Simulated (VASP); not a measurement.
A run of VASP 6.6.1 is set up as follows.

INCAR

```
  PREC = Accurate
  ENCUT = 600
  EDIFF = 1E-6
  ISMEAR = 0
  SIGMA = 0.15
  LREAL = False
  LASPH = True
  NELM = 120
  ALGO = Normal
  ISIF = 2
  LWAVE = False
  LCHARG = False
  GGA = PE
  NBANDS = 22
  GGA_COMPAT = False
```

File KPOINTS:

```
Automatic mesh
0
Gamma
  4 4 4
```

File POSCAR:

```
MgSnO2
1.0
    4.1773639214      0.0000000000      0.0000000000
    0.0000000000      4.1773639214      0.0000000000
    0.0000000000      0.0000000000      2.9774124290
Mg Sn O
1 1 2
Direct
    0.0000000000      0.0000000000      0.0000000000
    0.5000000000      0.5000000000      0.0000000000
    0.0000000000      0.5000000000      0.5000000000
    0.5000000000      0.0000000000      0.5000000000
```

Potentials or basis: VASP PAW PBE potentials, release 64 (Mg, Sn_d, O).

The run is started by

```console
$ cat potpaw_PBE.64/Mg/POTCAR potpaw_PBE.64/Sn_d/POTCAR potpaw_PBE.64/O/POTCAR > POTCAR
$ mpirun -np 1 vasp_std > vasp.out
```

Question: Predict the band gap on the k mesh.

Answer: Zero (bands 14 and 15 overlap by 0.12 eV).

Question: What does it give for the pressure?

Answer: -0.2 GPa.

Stress tensor (GPa, compression positive):
```
-0.18  0.00  0.00
 0.00 -0.18  0.00
 0.00  0.00 -0.33
```

Caveat: the k points lie up to 0.53 Å⁻¹ apart; semilocal functionals underestimate gaps, and a narrow one can read as zero; spin-orbit coupling is left out, which moves the levels of the heavy elements.

Run time: the PBE single point behind this (4 atoms in its input) took 27 s on one MPI rank of Intel Xeon 8481C. The host was shared, so the time is rough.
